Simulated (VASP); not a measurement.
BiTe, 2 atoms in the cell. The structure is cubic, space group F-43m (No. 216). Conventional cell: a = 6.584 Å, b = 6.584 Å, c = 6.584 Å, α = 90.00°, β = 90.00°, γ = 90.00°. Within 3.8 Å of Bi (site symmetry -43m) lie 4 Te at 2.85 Å. Within 3.8 Å of Te (site symmetry -43m) lie 4 Bi at 2.85 Å. 

| Item | Value |
| --- | --- |
| Program | VASP 6.6.1 |
| Task | relaxation of cell and atoms |
| Functional | r2SCAN |
| Potentials or basis | VASP PAW PBE potentials, release 64 (Bi_d, Te) |
| Cutoff | 600 eV |
| k mesh | 4 × 4 × 4 |
| Occupations | gaussian, width 0.1 eV |
| Spin | no spin polarisation |
| Dipole correction | no |
| Further INCAR settings | ALGO = Normal; EDIFF = 1e-06; IBRION = 2; EDIFFG = -0.04; NSW = 90; ISIF = 3 |

Potentials or basis: VASP PAW PBE potentials, release 64 (Bi_d, Te).

Command:

```sh
$ cat potpaw_PBE.64/Bi_d/POTCAR potpaw_PBE.64/Te/POTCAR > POTCAR
$ cp INCAR.step1 INCAR
$ mpirun -np 1 vasp_std > vasp.out
$ cp INCAR.step2 INCAR
$ mpirun -np 1 vasp_std > vasp.out
```

Hardware: 1 thread of AMD EPYC 9R45 (Zen 5), with other jobs on the host.

**Question.** Estimate the wall time of this run.

**Answer.** Run time: 2.4 min on 1 thread of AMD EPYC 9R45 (Zen 5), with other jobs on the host, peak memory 0.23 GiB. Counts: k points 8, ion steps 3.
